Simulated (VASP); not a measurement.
A run of VASP 6.6.1:

File INCAR:

```
PREC     = Accurate       # precision mode
ENCUT    = 500            # plane-wave cutoff, eV
EDIFF    = 1E-7           # SCF threshold, eV
ISMEAR   = 0              # smearing method
SIGMA    = 0.1            # smearing width, eV
LREAL    = F              # projectors in reciprocal space
LASPH    = T              # aspherical terms in the spheres
NELM     = 120            # most SCF steps
ALGO     = Normal         # electronic algorithm
ISIF     = 3              # what is computed and relaxed
LWAVE    = F              # write WAVECAR
LCHARG   = F              # write CHGCAR
GGA      = PE             # functional
IVDW     = 12             # dispersion correction
IBRION   = 2              # ionic algorithm
NSW      = 100            # ionic steps
EDIFFG   = -0.05          # ionic threshold
GGA_COMPAT= F            
NELMIN   = 4
```

File KPOINTS:

```
Automatic mesh
0
Gamma
  10 10 10
```

POSCAR

```
V
1.0
   -1.5129450000      1.5129450000      1.5129450000
    1.5129450000     -1.5129450000      1.5129450000
    1.5129450000      1.5129450000     -1.5129450000
V
1
Direct
    0.0000000000      0.0000000000      0.0000000000
```

Potentials or basis: VASP PAW PBE potentials, release 64 (V_sv).

Run with:

```sh
$ cat potpaw_PBE.64/V_sv/POTCAR > POTCAR
$ mpirun -np 1 vasp_std > vasp.out
```

Hardware: 1 thread of Intel Xeon 8481C (shared host).

Task: Estimate the wall time of this run.

Result: Wall time 22 s on 1 thread of Intel Xeon 8481C (shared host), peak memory 0.14 GiB. Counts: scf iterations 32, k points 47, ion steps 3.
